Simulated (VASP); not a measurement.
Write the native input for VASP 6.6.1 that does the following.

- Task: single point
- Functional: PBEsol
- Potentials or basis: VASP PAW PBE potentials, release 64 (Ga_d, P)
- Cutoff: 500 eV
- k mesh: 8 × 8 × 8
- Occupations: gaussian, width 0.01 eV
- Spin: no spin polarisation
- Dipole correction: no
- Further INCAR settings: ALGO = Normal; EDIFF = 1e-06; NBANDS = 16

The structure of GaP lies in POSCAR:

```
GaP
1.0
    0.0000000000      2.6766985327      2.6766985327
    2.6766985327      0.0000000000      2.6766985327
    2.6766985327      2.6766985327      0.0000000000
Ga P
1 1
Direct
    0.0000000000      0.0000000000      0.0000000000
    0.7500000000      0.7500000000      0.7500000000
```

One way to write it, as run:

INCAR

```
SYSTEM = GaP
PREC = Accurate ; ENCUT = 500
EDIFF = 1E-6 ; ISMEAR = 0
SIGMA = 0.01 ; LREAL = .FALSE.
LASPH = .TRUE. ; NELM = 120
ALGO = Normal ; ISIF = 2
LWAVE = .FALSE. ; LCHARG = .TRUE.
GGA = PS ; LELF = .TRUE.
LVHAR = .TRUE. ; NBANDS = 16
GGA_COMPAT = .FALSE.
```

KPOINTS

```
Automatic mesh
0
G
  8 8 8
  0 0 0
```

Potentials or basis: VASP PAW PBE potentials, release 64 (Ga_d, P).

Launch:

```console
$ cat potpaw_PBE.64/Ga_d/POTCAR potpaw_PBE.64/P/POTCAR > POTCAR
$ mpirun -np 1 vasp_std > vasp.out
```

Results of the run:

| Property | Result |
| --- | --- |
| Pressure | 4.3 GPa |
| Band gap on the k mesh | 1.40 eV (least direct gap 2.20 eV) |

Caveat: the cell stands under pressure; the PAW data sets were made with another functional, which shifts forces and pressure a little.

Run time: 27 s on 1 thread of Intel Xeon 8481C (shared host), peak memory 0.16 GiB.
